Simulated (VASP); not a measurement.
# In2Au (Fm-3m) in VASP: a series of runs

The runs below take In2Au through vibrations by perturbation theory, with LDA.

Everything below comes from runs of VASP 6.6.1. Logs are shortened: lines on timing, memory, paths and dates and some standing lists are left out, and cuts for length are marked.

**1. The cell of the first run**

It takes space group Fm-3m (No. 225, cubic). Conventional cell: a = 6.468 Å, b = 6.468 Å, c = 6.468 Å, α = 90.00°, β = 90.00°, γ = 90.00°. In (site symmetry -43m) has 4 Au at 2.80 Å and 6 In at 3.23 Å within 3.7 Å. Within 3.7 Å of Au (site symmetry m-3m) lie 8 In at 2.80 Å.

**2. Vibrations by perturbation theory, LDA**

Contents of INCAR:

```
PREC     = Accurate       # precision mode
ENCUT    = 520            # plane-wave cutoff, eV
EDIFF    = 1E-8           # SCF threshold, eV
ISMEAR   = -1             # smearing method
SIGMA    = 0.15           # smearing width, eV
LREAL    = F              # projectors in reciprocal space
LASPH    = T              # aspherical terms in the spheres
NELM     = 100            # most SCF steps
ALGO     = Normal         # electronic algorithm
ISIF     = 2              # what is computed and relaxed
LWAVE    = F              # write WAVECAR
LCHARG   = F              # write CHGCAR
IBRION   = 8              # ionic algorithm
NSW      = 1              # ionic steps
```

Contents of KPOINTS:

```
regular mesh
0
Gamma
  12 12 12
```

Contents of POSCAR:

```
In2Au
1.0
    0.0000000000      3.2341650845      3.2341650845
    3.2341650845      0.0000000000      3.2341650845
    3.2341650845      3.2341650845      0.0000000000
In Au
2 1
Direct
    0.2500000000      0.2500000000      0.2500000000
    0.7500000000      0.7500000000      0.7500000000
    0.0000000000      0.0000000000      0.0000000000
```

Potentials or basis: VASP PAW LDA potentials, release 64 (In_d, Au).

Command:

```
$ cat potpaw_LDA.64/In_d/POTCAR potpaw_LDA.64/Au/POTCAR > POTCAR
$ mpirun -np 1 vasp_std > vasp.out
```

OUTCAR:

```text
PREC = Accurate
   ENCUT = 520
   EDIFF = 1E-8
   ISMEAR = -1
   LREAL = F
   LASPH = T
   NELM = 100
   ISIF = 2
   IBRION = 8
   NSW = 1

 ion  position               nearest neighbor table
   1  0.250  0.250  0.250-   3 2.80   3 2.80   3 2.80   3 2.80   2 3.23   2 3.23   2 3.23   2 3.23
                             2 3.23   2 3.23
   2  0.750  0.750  0.750-   3 2.80   3 2.80   3 2.80   3 2.80   1 3.23   1 3.23   1 3.23   1 3.23
                             1 3.23   1 3.23
   3  0.000  0.000  0.000-   2 2.80   2 2.80   2 2.80   1 2.80   2 2.80   1 2.80   1 2.80   1 2.80

  LATTYP: Found a face centered cubic cell.
 ALAT       =     6.4683301690

  Lattice vectors:

 A1 = (   0.0000000000,   3.2341650845,   3.2341650845)
 A2 = (   3.2341650845,   0.0000000000,   3.2341650845)
 A3 = (   3.2341650845,   3.2341650845,   0.0000000000)

Analysis of symmetry for initial positions (statically):
=====================================================================
 Subroutine PRICEL returns:
 Original cell was already a primitive cell.

 Routine SETGRP: Setting up the symmetry group for a
 face centered cubic supercell.

 Subroutine GETGRP returns: Found 48 space group operations
 (whereof 48 operations were pure point group operations)
 out of a pool of 48 trial point group operations.

The static configuration has the point symmetry O_h .

Analysis of symmetry for dynamics (positions and initial velocities):
=====================================================================
 Subroutine PRICEL returns:
 Original cell was already a primitive cell.

 Routine SETGRP: Setting up the symmetry group for a
 face centered cubic supercell.

 Subroutine GETGRP returns: Found 48 space group operations
 (whereof 48 operations were pure point group operations)
 out of a pool of 48 trial point group operations.

The dynamic configuration has the point symmetry O_h .

 Subroutine INISYM returns: Found 48 space group operations
 (whereof 48 operations are pure point group operations),
 and found     1 'primitive' translations

----------------------------------------------------------------------------------------

                                     Primitive cell

  volume of cell :      67.6576

  direct lattice vectors                    reciprocal lattice vectors
     0.000000000  3.234165084  3.234165084    -0.154599406  0.154599406  0.154599406
     3.234165084  0.000000000  3.234165084     0.154599406 -0.154599406  0.154599406
     3.234165084  3.234165084  0.000000000     0.154599406  0.154599406 -0.154599406

  length of vectors
     4.573800125  4.573800125  4.573800125     0.267774025  0.267774025  0.267774025

  position of ions in fractional coordinates (direct lattice)
     0.250000000  0.250000000  0.250000000
     0.750000000  0.750000000  0.750000000
     0.000000000  0.000000000  0.000000000

  ion indices of the primitive-cell ions
   primitive index   ion index
                 1           1
                 2           2
                 3           3

----------------------------------------------------------------------------------------

 KPOINTS: regular mesh

Automatic generation of k-mesh.
 Grid dimensions read from file:
 generate k-points for:   12   12   12

 Generating k-lattice:

  Cartesian coordinates                     Fractional coordinates (reciprocal lattice)
    -0.012883284  0.012883284  0.012883284     0.083333333  0.000000000  0.000000000
     0.012883284 -0.012883284  0.012883284     0.000000000  0.083333333  0.000000000
     0.012883284  0.012883284 -0.012883284     0.000000000  0.000000000  0.083333333

  Length of vectors
     0.022314502  0.022314502  0.022314502

  Shift w.r.t. Gamma in fractional coordinates (k-lattice)
     0.000000000  0.000000000  0.000000000

 Subroutine IBZKPT returns following result:
 ===========================================

 Found     72 irreducible k-points:

 Following reciprocal coordinates:
            Coordinates               Weight
  0.000000  0.000000  0.000000      1.000000
  0.083333  0.000000  0.000000      8.000000
  0.166667  0.000000  0.000000      8.000000
  0.250000  0.000000  0.000000      8.000000
[... 43 lines left out ...]
   IBRION =      8    ionic relax: 0-MD 1-quasi-New 2-CG
   NFREE  =      0    steps in history (QN), initial steepest desc. (CG)
   ISIF   =      2    stress and relaxation
   ISYM   =      2    0-nonsym 1-usesym 2-fastsym
   POTIM  = 0.5000    time-step for ionic-motion
   TEBEG  =    0.0;   TEEND  =   0.0 temperature during run
   PSTRESS=    0.0 pullay stress
   NELECT =      37.0000    total number of electrons
   NUPDOWN=      -1.0000    fix difference up-down
   EMIN   =  10.00;   EMAX   =-10.00  energy-range for DOS
   EFERMI =   0.00;   METHOD = LEGACY
   ISMEAR =    -1;   SIGMA  =   0.15  broadening in eV -4-tet -1-fermi 0-gaus
   EFERMI_NEDOS =   21; number of points for ismear=-14 and -15
   IALGO  =     38    algorithm
   IMIX   =      4    mixing-type and parameters
     AMIX     =   0.40;   BMIX     =  1.00
     AMIX_MAG =   1.60;   BMIX_MAG =  1.00
  volume/ion in A,a.u.               =      22.55       152.19
  Fermi-wavevector in a.u.,A,eV,Ry     =   1.338762  2.529892 24.385483  1.792282
  Thomas-Fermi vector in A             =   2.467207
   LORBIT       =      0    0 simple, 1 ext, 2 COOP (PROOUT), +10 PAW based schemes
   GGA     = CA    functional components
   LHFCALC =     F    Hartree Fock is set to
   AEXX    =    0.0000 exact exchange contribution
   IVDW    =     0    specifies the selected vdW correction
   LEPSILON=     F    determine dielectric tensor
   LRPA    =     F    only Hartree local field effects (RPA)
 non-spin polarized calculation
  energy-cutoff  :      520.00
  volume of cell :       67.66
 maximum number of plane-waves:      1853
 NGX is ok and might be reduce to    36

--------------------------------------- Ionic step        1  -------------------------------------------

 number of electron      36.9999988 magnetization

 Free energy of the ion-electron system (eV)
  ---------------------------------------------------
  ext. energy  EPLUGINS =         0.00000000
  ---------------------------------------------------
  free energy    TOTEN  =       -11.72390280 eV

  energy without entropy =      -11.64704058  energy(sigma->0) =      -11.68547169

 E-fermi :   8.1185     XC(G=0): -11.1206

 val. band max:        8.1179092826   @ k =  -0.4167   0.1667   0.0833
 cond. band min:       8.2101497547   @ k =   0.0833   0.0000   0.0000
 fundamental gap:      0.0922404721
 Fermi energy:         8.1184577325

 k-point     1 :       0.0000    0.0000    0.0000
  band No.  band energies     occupation
      1      -6.8069      2.00000
      2      -6.8069      2.00000
      3      -6.6453      2.00000
      4      -6.6453      2.00000
      5      -6.6453      2.00000
      6      -6.3503      2.00000
[... 589 lines left out ...]
     21      11.8439      0.00000
     22      12.7256      0.00000

 [... further k-points ...]

------------------------ aborting loop because EDIFF is reached ----------------------------------------

  FORCE on cell =-STRESS in cart. coord.  units (eV):
  Direction    XX          YY          ZZ          XY          YZ          ZX
  --------------------------------------------------------------------------------------
  -------------------------------------------------------------------------------------
  Total        0.0624790      0.0624790      0.0624790     -0.0000000      0.0000000      0.0000000
  in kB        1.4795456      1.4795456      1.4795456     -0.0000000      0.0000000      0.0000000
  external PRESSURE =       1.4795456 kB  Pullay stress =       0.0000000 kB

 VOLUME and BASIS-vectors are now :
 -----------------------------------------------------------------------------
  energy-cutoff  :      520.00
  volume of cell :       67.66
      direct lattice vectors                 reciprocal lattice vectors
     0.000000000  3.234165084  3.234165084    -0.154599406  0.154599406  0.154599406
     3.234165084  0.000000000  3.234165084     0.154599406 -0.154599406  0.154599406
     3.234165084  3.234165084  0.000000000     0.154599406  0.154599406 -0.154599406

 POSITION                                       TOTAL-FORCE (eV/Angst)
 -----------------------------------------------------------------------------------
      1.61708      1.61708      1.61708         0.000000      0.000000      0.000000
      4.85125      4.85125      4.85125        -0.000000     -0.000000     -0.000000
      0.00000      0.00000      0.00000        -0.000000      0.000000     -0.000000
 -----------------------------------------------------------------------------------
    total drift:                                0.000000      0.000000      0.000000

  FREE ENERGIE OF THE ION-ELECTRON SYSTEM (eV)
  ---------------------------------------------------
  free  energy   TOTEN  =       -11.7239027952 eV

  energy  without entropy=      -11.6470405751  energy(sigma->0) =      -11.68547169

[... ionic steps 2 to 9 ...]

--------------------------------------- Ionic step       10  -------------------------------------------

 Free energy of the ion-electron system (eV)
  ---------------------------------------------------
  ---------------------------------------------------
  free energy    TOTEN  =        -0.29195067 eV

  energy without entropy =       -0.29195067

------------------------ aborting loop because EDIFF is reached ----------------------------------------

 INTERNAL STRAIN TENSOR  FOR ION    3  DIRECTION 1   (eV/Angst):
 -----------------------------------------------------------------------------
    -0.01643 -0.00000  0.00000
    -0.00000  0.01897  0.00000
     0.00000  0.00000  0.01897

 INTERNAL STRAIN TENSOR FOR ION    3 for displacements in x,y,z  (eV/Angst):
          X           Y           Z          XY          YZ          ZX
  --------------------------------------------------------------------------------
  x     0.00000     0.00000     0.00000     0.00000     0.00000     0.00000
  y     0.00000     0.00000     0.00000     0.00000     0.00000     0.00000
  z     0.00000     0.00000     0.00000     0.00000     0.00000     0.00000

 SECOND DERIVATIVES (NOT SYMMETRIZED)
 ------------------------------------
               1X          1Y          1Z          2X          2Y          2Z          3X          3Y          3Z
  1X    -4.632764    0.000000    0.000000    1.506478    0.000000    0.000000    3.126286    0.000000    0.000000
  1Y     0.000000   -4.632764    0.000000    0.000000    1.506478    0.000000    0.000000    3.126286    0.000000
  1Z     0.000000    0.000000   -4.632764    0.000000    0.000000    1.506478    0.000000    0.000000    3.126286
  2X     1.506478    0.000000    0.000000   -4.632764    0.000000    0.000000    3.126286    0.000000    0.000000
  2Y     0.000000    1.506478    0.000000    0.000000   -4.632764    0.000000    0.000000    3.126286    0.000000
  2Z     0.000000    0.000000    1.506478    0.000000    0.000000   -4.632764    0.000000    0.000000    3.126286
  3X     3.146287    0.000000    0.000000    3.146287    0.000000    0.000000   -6.292574    0.000000    0.000000
  3Y     0.000000    3.146287    0.000000    0.000000    3.146287    0.000000    0.000000   -6.292574    0.000000
  3Z     0.000000    0.000000    3.146287    0.000000    0.000000    3.146287    0.000000    0.000000   -6.292574

 Eigenvectors and eigenvalues of the dynamical matrix
 ----------------------------------------------------

   1 f  =    3.802955 THz    23.894673 2PiTHz  126.852934 cm-1    15.727752 meV
             X         Y         Z           dx          dy          dz
      1.617083  1.617083  1.617083    -0.194179    0.438582   -0.000000
      4.851248  4.851248  4.851248    -0.194179    0.438582    0.000000
      0.000000  0.000000  0.000000     0.297461   -0.671860    0.000000
[... 43 lines left out ...]
   9 f/i=    0.006044 THz     0.037975 2PiTHz    0.201602 cm-1     0.024995 meV
             X         Y         Z           dx          dy          dz
      1.617083  1.617083  1.617083    -0.488772    0.176188    0.000000
      4.851248  4.851248  4.851248    -0.488772    0.176188   -0.000000
      0.000000  0.000000  0.000000    -0.638129    0.230027    0.000000

--------------------------------------------------------------------------------------------------------

 ELASTIC MODULI CONTR FROM IONIC RELAXATION (kBar)
 Direction    XX          YY          ZZ          XY          YZ          ZX
 --------------------------------------------------------------------------------
 XX          -0.0000     -0.0000     -0.0000     -0.0000      0.0000     -0.0000
 YY          -0.0000     -0.0000     -0.0000     -0.0000      0.0000     -0.0000
 ZZ          -0.0000     -0.0000     -0.0000     -0.0000      0.0000     -0.0000
 XY          -0.0000     -0.0000     -0.0000   -207.6130      0.0000     -0.0000
 YZ           0.0000      0.0000      0.0000      0.0000   -207.6130      0.0000
 ZX          -0.0000     -0.0000     -0.0000     -0.0000      0.0000   -207.6130
 --------------------------------------------------------------------------------
```

Run time: 11 min. Hardware: 1 thread of Intel Xeon Platinum 8559C (Emerald Rapids), shared host; peak memory 0.89 GiB.

What came out:

| Quantity | Value |
| --- | --- |
| Highest phonon frequency at Γ | 127 cm⁻¹ |

Phonon frequencies in cm⁻¹ (negative: imaginary):
```
              q point                    frequencies
(0.000, 0.000, 0.000)  0 0 0 121 121 121 127 127 127
```

Caveat: spin-orbit coupling is left out, which moves the levels of the heavy elements.

(Continued in part 2 of 2.)
